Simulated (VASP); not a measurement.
# Ru (Fd-3m) in VASP: notebook

The runs below take Ru through single point, relaxation of cell and atoms, with r2SCAN.

Program: VASP 6.6.1. These are calculated values, not measurements. Logs are shortened: lines on timing, memory, paths and dates and some standing lists are left out, and cuts for length are marked.

**1. The cell of the first run**

Symmetry: Fd-3m, No. 227, cubic system. The conventional cell has a = 5.413 Å, b = 5.413 Å, c = 5.413 Å, α = 90.00°, β = 90.00°, γ = 90.00°. Ru (site symmetry -43m) has 4 Ru at 2.34 Å within 3.1 Å.

**2. Single point, r2SCAN**

File POSCAR:

```
Ru
1.0
    0.0000000000      2.7066859853      2.7066859853
    2.7066859853      0.0000000000      2.7066859853
    2.7066859853      2.7066859853      0.0000000000
Ru
2
Direct
    0.0000000000      0.0000000000      0.0000000000
    0.2500000000      0.2500000000      0.2500000000
```

File INCAR.step1:

```
PREC = Accurate
ENCUT = 520
ISMEAR = 0
SIGMA = 0.1
LREAL = False
LASPH = True
NELM = 60
NBANDS = 21
GGA = PE
ALGO = Normal
EDIFF = 1E-4
LWAVE = True
LCHARG = False
```

File INCAR.step2:

```
PREC = Accurate
ENCUT = 520
EDIFF = 1E-7
ISMEAR = 0
SIGMA = 0.1
LREAL = False
LASPH = True
NELM = 60
ALGO = Normal
ISIF = 2
LWAVE = False
LCHARG = True
METAGGA = R2SCAN
LMIXTAU = True
LELF = True
LVHAR = True
NBANDS = 21
ISTART = 1
```

File KPOINTS:

```
Automatic mesh
0
Gamma
  14 14 14
```

Potentials or basis: VASP PAW PBE potentials, release 64 (Ru_pv).

The run is started by

```console
> cat potpaw_PBE.64/Ru_pv/POTCAR > POTCAR
> cp INCAR.step1 INCAR
> mpirun -np 1 vasp_std > vasp.out
> cp INCAR.step2 INCAR
> mpirun -np 1 vasp_std > vasp.out
```

OUTCAR:

```text
PREC = Accurate
   ENCUT = 520
   EDIFF = 1E-7
   ISMEAR = 0
   LREAL = False
   LASPH = True
   NELM = 60
   ISIF = 2
   METAGGA = R2SCAN
   ISTART = 1

 ion  position               nearest neighbor table
   1  0.000  0.000  0.000-   2 2.34   2 2.34   2 2.34   2 2.34
   2  0.250  0.250  0.250-   1 2.34   1 2.34   1 2.34   1 2.34

  LATTYP: Found a face centered cubic cell.
 ALAT       =     5.4133719706

  Lattice vectors:

 A1 = (   0.0000000000,   2.7066859853,   2.7066859853)
 A2 = (   2.7066859853,   0.0000000000,   2.7066859853)
 A3 = (   2.7066859853,   2.7066859853,   0.0000000000)

Analysis of symmetry for initial positions (statically):
=====================================================================
 Subroutine PRICEL returns:
 Original cell was already a primitive cell.

 Routine SETGRP: Setting up the symmetry group for a
 face centered cubic supercell.

 Subroutine GETGRP returns: Found 48 space group operations
 (whereof 24 operations were pure point group operations)
 out of a pool of 48 trial point group operations.

The static configuration has the point symmetry T_d .
 The point group associated with its full space group is O_h .

Analysis of symmetry for dynamics (positions and initial velocities):
=====================================================================
 Subroutine PRICEL returns:
 Original cell was already a primitive cell.

 Routine SETGRP: Setting up the symmetry group for a
 face centered cubic supercell.

 Subroutine GETGRP returns: Found 48 space group operations
 (whereof 24 operations were pure point group operations)
 out of a pool of 48 trial point group operations.

The dynamic configuration has the point symmetry T_d .
 The point group associated with its full space group is O_h .

 Subroutine INISYM returns: Found 48 space group operations
 (whereof 24 operations are pure point group operations),
 and found     1 'primitive' translations

----------------------------------------------------------------------------------------

                                     Primitive cell

  volume of cell :      39.6592

  direct lattice vectors                    reciprocal lattice vectors
     0.000000000  2.706685985  2.706685985    -0.184727746  0.184727746  0.184727746
     2.706685985  0.000000000  2.706685985     0.184727746 -0.184727746  0.184727746
     2.706685985  2.706685985  0.000000000     0.184727746  0.184727746 -0.184727746

  length of vectors
     3.827832029  3.827832029  3.827832029     0.319957841  0.319957841  0.319957841

  position of ions in fractional coordinates (direct lattice)
     0.000000000  0.000000000  0.000000000
     0.250000000  0.250000000  0.250000000

  ion indices of the primitive-cell ions
   primitive index   ion index
                 1           1
                 2           2

----------------------------------------------------------------------------------------

 KPOINTS: Automatic mesh

Automatic generation of k-mesh.
 Grid dimensions read from file:
 generate k-points for:   14   14   14

 Generating k-lattice:

  Cartesian coordinates                     Fractional coordinates (reciprocal lattice)
    -0.013194839  0.013194839  0.013194839     0.071428571  0.000000000  0.000000000
     0.013194839 -0.013194839  0.013194839     0.000000000  0.071428571  0.000000000
     0.013194839  0.013194839 -0.013194839     0.000000000  0.000000000  0.071428571

  Length of vectors
     0.022854131  0.022854131  0.022854131

  Shift w.r.t. Gamma in fractional coordinates (k-lattice)
     0.000000000  0.000000000  0.000000000

 Subroutine IBZKPT returns following result:
 ===========================================

 Found    104 irreducible k-points:

 Following reciprocal coordinates:
            Coordinates               Weight
  0.000000  0.000000  0.000000      1.000000
  0.071429  0.000000  0.000000      8.000000
  0.142857  0.000000  0.000000      8.000000
  0.214286  0.000000  0.000000      8.000000
  0.285714  0.000000  0.000000      8.000000
  0.357143  0.000000  0.000000      8.000000
[... 16 lines left out ...]
  0.214286  0.142857  0.000000     24.000000
  0.285714  0.142857  0.000000     24.000000
 [... further k-points ...]
   k-points           NKPTS =    104   k-points in BZ     NKDIM =    104   number of bands    NBANDS=     21
   number of dos      NEDOS =    301   number of ions     NIONS =      2
   total plane-waves  NPLWV =  21952
   dimension x,y,z NGX =    28 NGY =   28 NGZ =   28
   dimension x,y,z NGXF=    56 NGYF=   56 NGZF=   56
   ions per type =               2
   NGX,Y,Z   is equivalent  to a cutoff of  12.16, 12.16, 12.16 a.u.
   NGXF,Y,Z  is equivalent  to a cutoff of  24.32, 24.32, 24.32 a.u.
 SYSTEM =  unknown system
   PREC   = accura    normal or accurate (medium, high low for compatibility)
   ISTART =      1    job   : 0-new  1-cont  2-samecut
   ICHARG =      0    charge: 1-file 2-atom 10-const
   ISPIN  =      1    spin polarized calculation?
   LNONCOLLINEAR =      F non collinear calculations
   LSORBIT =      F    spin-orbit coupling
   LASPH  =      T    aspherical Exc in radial PAW
   ENCUT  =  520.0 eV  38.22 Ry    6.18 a.u.   7.12  7.12  7.12*2*pi/ulx,y,z
   NELM   =     60;   NELMIN=  2; NELMDL=  0     # of ELM steps
   EDIFF  = 0.1E-06   stopping-criterion for ELM
   LREAL  =      F    real-space projection
   EDIFFG = 0.1E-05   stopping-criterion for IOM
   NSW    =      0    number of steps for IOM
   IBRION =     -1    ionic relax: 0-MD 1-quasi-New 2-CG
   NFREE  =      0    steps in history (QN), initial steepest desc. (CG)
   ISIF   =      2    stress and relaxation
   ISYM   =      2    0-nonsym 1-usesym 2-fastsym
   POTIM  = 0.5000    time-step for ionic-motion
   TEBEG  =    0.0;   TEEND  =   0.0 temperature during run
   PSTRESS=    0.0 pullay stress
   NELECT =      28.0000    total number of electrons
   NUPDOWN=      -1.0000    fix difference up-down
   EMIN   =  10.00;   EMAX   =-10.00  energy-range for DOS
   EFERMI =   0.00;   METHOD = LEGACY
   ISMEAR =     0;   SIGMA  =   0.10  broadening in eV -4-tet -1-fermi 0-gaus
   EFERMI_NEDOS =   21; number of points for ismear=-14 and -15
   IALGO  =     38    algorithm
   IMIX   =      4    mixing-type and parameters
     AMIX     =   0.40;   BMIX     =  1.00
     AMIX_MAG =   1.60;   BMIX_MAG =  1.00
  volume/ion in A,a.u.               =      19.83       133.82
  Fermi-wavevector in a.u.,A,eV,Ry     =   1.457739  2.754726 28.912403  2.125002
  Thomas-Fermi vector in A             =   2.574505
   LORBIT       =      0    0 simple, 1 ext, 2 COOP (PROOUT), +10 PAW based schemes
   METAGGA = R2SCAN    functional components
   LHFCALC =     F    Hartree Fock is set to
   AEXX    =    0.0000 exact exchange contribution
   IVDW    =     0    specifies the selected vdW correction
   LEPSILON=     F    determine dielectric tensor
   LRPA    =     F    only Hartree local field effects (RPA)
 non-spin polarized calculation
 Gauss-broadening in eV      SIGMA  =   0.10
  energy-cutoff  :      520.00
  volume of cell :       39.66
 maximum number of plane-waves:      1090
   NGX = 15   NGY = 15   NGZ = 15

 number of electron      27.9999986 magnetization

 Free energy of the ion-electron system (eV)
  ---------------------------------------------------
  ext. energy  EPLUGINS =         0.00000000
  ---------------------------------------------------
  free energy    TOTEN  =       -48.54359159 eV

  energy without entropy =      -48.53562195  energy(sigma->0) =      -48.53960677

 E-fermi :   7.2286     XC(G=0): -12.2506

 val. band max:        7.2223040237   @ k =  -0.1429   0.1429   0.0000
 cond. band min:       7.2432950306   @ k =   0.5000   0.1429   0.0000
 fundamental gap:      0.0209910068
 Fermi energy:         7.2285736499

 k-point     1 :       0.0000    0.0000    0.0000
  band No.  band energies     occupation
      1     -37.3670      2.00000
      2     -37.3670      2.00000
      3     -37.3670      2.00000
      4     -36.3624      2.00000
      5     -36.3624      2.00000
      6     -36.3624      2.00000
[... 13 lines left out ...]
     20      20.6424      0.00000
     21      20.9204      0.00000

 k-point     2 :       0.0714    0.0000    0.0000
  band No.  band energies     occupation
      1     -37.3731      2.00000
      2     -37.3731      2.00000
      3     -37.3660      2.00000
      4     -36.3640      2.00000
      5     -36.3560      2.00000
      6     -36.3560      2.00000
[... 13 lines left out ...]
     20      19.5666      0.00000
     21      20.8542      0.00000

 k-point     3 :       0.1429    0.0000    0.0000
  band No.  band energies     occupation
      1     -37.3896      2.00000
      2     -37.3896      2.00000
      3     -37.3631      2.00000
      4     -36.3681      2.00000
      5     -36.3385      2.00000
      6     -36.3385      2.00000
[... 13 lines left out ...]
     20      18.0368      0.00000
     21      19.8160      0.00000

 k-point     4 :       0.2143    0.0000    0.0000
  band No.  band energies     occupation
      1     -37.4125      2.00000
      2     -37.4125      2.00000
      3     -37.3591      2.00000
      4     -36.3739      2.00000
      5     -36.3142      2.00000
      6     -36.3142      2.00000
[... 13 lines left out ...]
     20      16.2659      0.00000
     21      19.1104      0.00000

 k-point     5 :       0.2857    0.0000    0.0000
  band No.  band energies     occupation
      1     -37.4367      2.00000
      2     -37.4367      2.00000
      3     -37.3550      2.00000
      4     -36.3798      2.00000
      5     -36.2883      2.00000
      6     -36.2883      2.00000
[... 13 lines left out ...]
     20      16.2551      0.00000
     21      18.6760      0.00000

 k-point     6 :       0.3571    0.0000    0.0000
  band No.  band energies     occupation
      1     -37.4577      2.00000
      2     -37.4577      2.00000
      3     -37.3516      2.00000
      4     -36.3848      2.00000
      5     -36.2659      2.00000
      6     -36.2659      2.00000
[... 13 lines left out ...]
     20      16.2550      0.00000
     21      18.4188      0.00000

 k-point     7 :       0.4286    0.0000    0.0000
  band No.  band energies     occupation
      1     -37.4717      2.00000
      2     -37.4717      2.00000
      3     -37.3495      2.00000
      4     -36.3880      2.00000
      5     -36.2508      2.00000
      6     -36.2508      2.00000
[... 13 lines left out ...]
     20      16.2548      0.00000
     21      18.2849      0.00000
[... 291 lines left out ...]
      1     -37.4204      2.00000
      2     -37.3935      2.00000
      3     -37.3477      2.00000
      4     -36.3843      2.00000
      5     -36.3343      2.00000
      6     -36.3067      2.00000
[... 13 lines left out ...]
     20      17.4412      0.00000
     21      18.6855      0.00000

 k-point    21 :      -0.0714    0.0714    0.0000
  band No.  band energies     occupation
      1     -37.3931      2.00000
      2     -37.3779      2.00000
      3     -37.3580      2.00000
      4     -36.3728      2.00000
      5     -36.3508      2.00000
      6     -36.3351      2.00000
[... 13 lines left out ...]
     20      18.9162      0.00000
     21      19.5183      0.00000

 k-point    22 :       0.1429    0.1429    0.0000
  band No.  band energies     occupation
      1     -37.4156      2.00000
      2     -37.4156      2.00000
      3     -37.3187      2.00000
      4     -36.4149      2.00000
      5     -36.3111      2.00000
      6     -36.3111      2.00000
[... 13 lines left out ...]
     20      18.8113      0.00000
     21      18.8113      0.00000

 k-point    23 :       0.2143    0.1429    0.0000
  band No.  band energies     occupation
      1     -37.4394      2.00000
      2     -37.4391      2.00000
      3     -37.2963      2.00000
      4     -36.4390      2.00000
      5     -36.2863      2.00000
      6     -36.2861      2.00000
[... 13 lines left out ...]
     20      17.3006      0.00000
     21      18.0331      0.00000

 k-point    24 :       0.2857    0.1429    0.0000
  band No.  band energies     occupation
      1     -37.4672      2.00000
      2     -37.4632      2.00000
      3     -37.2758      2.00000
      4     -36.4603      2.00000
      5     -36.2605      2.00000
      6     -36.2580      2.00000
[... 13 lines left out ...]
     20      16.2554      0.00000
     21      17.3935      0.00000

 [... further k-points ...]

------------------------ aborting loop because EDIFF is reached ----------------------------------------

  FORCE on cell =-STRESS in cart. coord.  units (eV):
  Direction    XX          YY          ZZ          XY          YZ          ZX
  --------------------------------------------------------------------------------------
  -------------------------------------------------------------------------------------
  Total        0.1952703      0.1952703      0.1952703     -0.0000000      0.0000000     -0.0000000
  in kB        7.8886592      7.8886592      7.8886592     -0.0000000      0.0000000     -0.0000000
  external PRESSURE =       7.8886592 kB  Pullay stress =       0.0000000 kB

 VOLUME and BASIS-vectors are now :
 -----------------------------------------------------------------------------
  energy-cutoff  :      520.00
  volume of cell :       39.66
      direct lattice vectors                 reciprocal lattice vectors
     0.000000000  2.706685985  2.706685985    -0.184727746  0.184727746  0.184727746
     2.706685985  0.000000000  2.706685985     0.184727746 -0.184727746  0.184727746
     2.706685985  2.706685985  0.000000000     0.184727746  0.184727746 -0.184727746

 POSITION                                       TOTAL-FORCE (eV/Angst)
 -----------------------------------------------------------------------------------
      0.00000      0.00000      0.00000        -0.000000     -0.000000      0.000000
      1.35334      1.35334      1.35334         0.000000      0.000000     -0.000000
 -----------------------------------------------------------------------------------
    total drift:                                0.000000      0.000000      0.000000

  FREE ENERGIE OF THE ION-ELECTRON SYSTEM (eV)
  ---------------------------------------------------
  free  energy   TOTEN  =       -48.5435915932 eV

  energy  without entropy=      -48.5356219465  energy(sigma->0) =      -48.53960677
```

Run time: 3.1 min. Hardware: 1 thread of Intel Xeon 6975P-C, shared host; peak memory 0.21 GiB.

What came out:

```
Free energy            : -48.5436 eV
Pressure               : 0.8 GPa
Band gap on the k mesh : zero (band 14 reaches 7.72 eV, above the bottom of band 15 at 6.74 eV)
```

Levels at points of the mesh, in eV from the Fermi level:
```csv
k point,band 10,band 11,band 12,band 13,band 14,band 15,band 16,band 17,band 18,band 19
"(0.00, 0.00, 0.00)",-3.44,-3.44,-3.44,-0.44,-0.44,-0.44,1.99,1.99,9.03,9.03
"(0.50, 0.00, 0.00)",-3.70,-3.70,-3.35,-0.35,0.23,0.23,1.55,1.55,3.35,9.03
"(0.50, 0.50, 0.00)",-3.68,-1.47,-1.47,-1.37,-1.37,1.86,1.86,3.67,3.67,5.50
```

Caveat: the PAW data sets were made with another functional, which shifts forces and pressure a little.

**3. Relaxation of cell and atoms, r2SCAN**

POSCAR is that of step 2.

File INCAR.step1:

```
  ALGO = Normal
  EDIFF = 1E-4
  ENCUT = 600
  GGA = PE
  ISMEAR = 0
  LASPH = T
  LCHARG = F
  LREAL = F
  LWAVE = T
  NELM = 60
  PREC = Accurate
  SIGMA = 0.1
```

File INCAR.step2:

```
  ALGO = Normal
  EDIFF = 1E-7
  EDIFFG = -0.01
  ENCUT = 600
  IBRION = 2
  ISIF = 3
  ISMEAR = 0
  ISTART = 1
  LASPH = T
  LCHARG = F
  LMIXTAU = T
  LREAL = F
  LWAVE = F
  METAGGA = R2SCAN
  NELM = 60
  NSW = 80
  PREC = Accurate
  SIGMA = 0.1
```

File KPOINTS:

```
k-points
0
Gamma
  14 14 14
```

Potentials or basis: VASP PAW PBE potentials, release 64 (Ru_pv).

The run is started by

```console
> cat potpaw_PBE.64/Ru_pv/POTCAR > POTCAR
> cp INCAR.step1 INCAR
> mpirun -np 1 vasp_std > vasp.out
> cp INCAR.step2 INCAR
> mpirun -np 1 vasp_std > vasp.out
```

It took 25 min on 1 thread of AMD EPYC 7R13, shared host; peak memory 0.22 GiB.

Results (log left out):

| Property | Result |
| --- | --- |
| Free energy | -48.5418 eV |
| Relaxed volume | 19.92 Å³/atom |
| Relaxed cell | a = 3.833 Å, b = 3.833 Å, c = 3.833 Å, α = 60.00°, β = 60.00°, γ = 60.00° |
| Space group after relaxing (to 0.05 Å) | Fd-3m (No. 227) |
| Energy gained by relaxing | 0.2 meV/atom |
| Ionic steps | 3 |
| Pressure after relaxing | 0.0 GPa |
| Band gap on the k mesh | zero (band 14 reaches 7.67 eV, above the bottom of band 15 at 6.68 eV) |

Step by step:
```
step  energy change (eV)  largest force (eV/Å)  pressure (GPa)  volume (Å³)
   1              0.0000                0.0000            0.79        39.66
   2              0.0017                0.0000           -1.71        40.22
   3             -0.0004                0.0000            0.01        39.83
```

Final structure:
```xyz
2
Lattice="0.0000 2.7106 2.7106 2.7106 0.0000 2.7106 2.7106 2.7106 0.0000" Properties=species:S:1:pos:R:3 pbc="T T T"
Ru    0.0000    0.0000    0.0000
Ru    1.3553    1.3553    1.3553
```

Levels at points of the mesh, in eV from the Fermi level:
```csv
k point,band 11,band 12,band 13,band 14,band 15,band 16,band 17,band 18
"(0.00, 0.00, 0.00)",-3.43,-3.43,-0.44,-0.44,-0.44,1.98,1.98,9.03
"(0.50, 0.00, 0.00)",-3.69,-3.34,-0.34,0.22,0.22,1.54,1.54,3.33
"(0.50, 0.50, 0.00)",-1.47,-1.47,-1.36,-1.36,1.85,1.85,3.66,3.66
```

Caveat: the PAW data sets were made with another functional, which shifts forces and pressure a little.
